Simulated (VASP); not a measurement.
Wanted: the native input for a VASP 6.6.1 run.

```
Task                   : single point
Functional             : PBE
Potentials or basis    : VASP PAW PBE potentials, release 64 (Na_pv, P)
Cutoff                 : 500 eV
k mesh                 : 6 × 6 × 6
Occupations            : gaussian, width 0.1 eV
Spin                   : no spin polarisation
Dipole correction      : no
Further INCAR settings : ALGO = Normal; EDIFF = 1e-06; NBANDS = 19
```

The structure of NaP3 lies in POSCAR:

```
NaP3
1.0
    0.0000000000      3.2305024268      3.2305024268
    3.2305024268      0.0000000000      3.2305024268
    3.2305024268      3.2305024268      0.0000000000
Na P
1 3
Direct
    0.0000000000      0.0000000000      0.0000000000
    0.5000000000      0.5000000000      0.5000000000
    0.2500000000      0.2500000000      0.2500000000
    0.7500000000      0.7500000000      0.7500000000
```

These files were run (other wordings do the same):

INCAR

```
ALGO = Normal ; EDIFF = 1E-6
ENCUT = 500 ; GGA = PE
GGA_COMPAT = False ; ISIF = 2
ISMEAR = 0 ; LASPH = True
LCHARG = True ; LELF = True
LREAL = False ; LVHAR = True
LWAVE = False ; NBANDS = 19
NELM = 120 ; PREC = Accurate
SIGMA = 0.1
```

KPOINTS

```
k-points
0
Gamma
  6 6 6
```

Potentials or basis: VASP PAW PBE potentials, release 64 (Na_pv, P).

Command:

```sh
$ cat potpaw_PBE.64/Na_pv/POTCAR potpaw_PBE.64/P/POTCAR > POTCAR
$ mpirun -np 1 vasp_std > vasp.out
```

It gave:

The pressure is -0.1 GPa and the band gap on the k mesh is zero (bands 11 and 12 overlap by 4.01 eV).

Wall time 32 s on 1 thread of Intel Xeon 8481C, on a shared host, peak memory 0.19 GiB.
